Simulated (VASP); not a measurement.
Input of a VASP 6.6.1 run:

The input INCAR:

```
PREC = Accurate ; ENCUT = 500
EDIFF = 1E-6 ; ISMEAR = 0
SIGMA = 0.1 ; LREAL = F
LASPH = T ; NELM = 120
ALGO = Normal ; ISIF = 2
LWAVE = F ; LCHARG = F
GGA = PE ; NBANDS = 15
GGA_COMPAT = F
```

File KPOINTS:

```
Automatic mesh
0
Gamma
  6 6 6
```

POSCAR

```
B2Pd
1.0
    0.0000000000      2.3246329700      2.3246329700
    2.3246329700      0.0000000000      2.3246329700
    2.3246329700      2.3246329700      0.0000000000
B Pd
2 1
Direct
    0.7500000000      0.7500000000      0.7500000000
    0.0000000000      0.0000000000      0.0000000000
    0.2500000000      0.2500000000      0.2500000000
```

Potentials or basis: VASP PAW PBE potentials, release 64 (B, Pd).

Launch:

```console
$ cat potpaw_PBE.64/B/POTCAR potpaw_PBE.64/Pd/POTCAR > POTCAR
$ mpirun -np 1 vasp_std > vasp.out
```

Estimate the band gap on the k mesh.

zero (bands 8 and 9 overlap by 3.98 eV).

Predict the pressure.

55.6 GPa.

Caveat: the k points lie up to 0.39 Å⁻¹ apart, too coarse for converged energies and pressures of a metal.

Run time: the PBE single point behind this (3 atoms in its input) took 5.3 s on one MPI rank of Intel Xeon (Emerald Rapids). The host was shared with other jobs, which can slow a run.
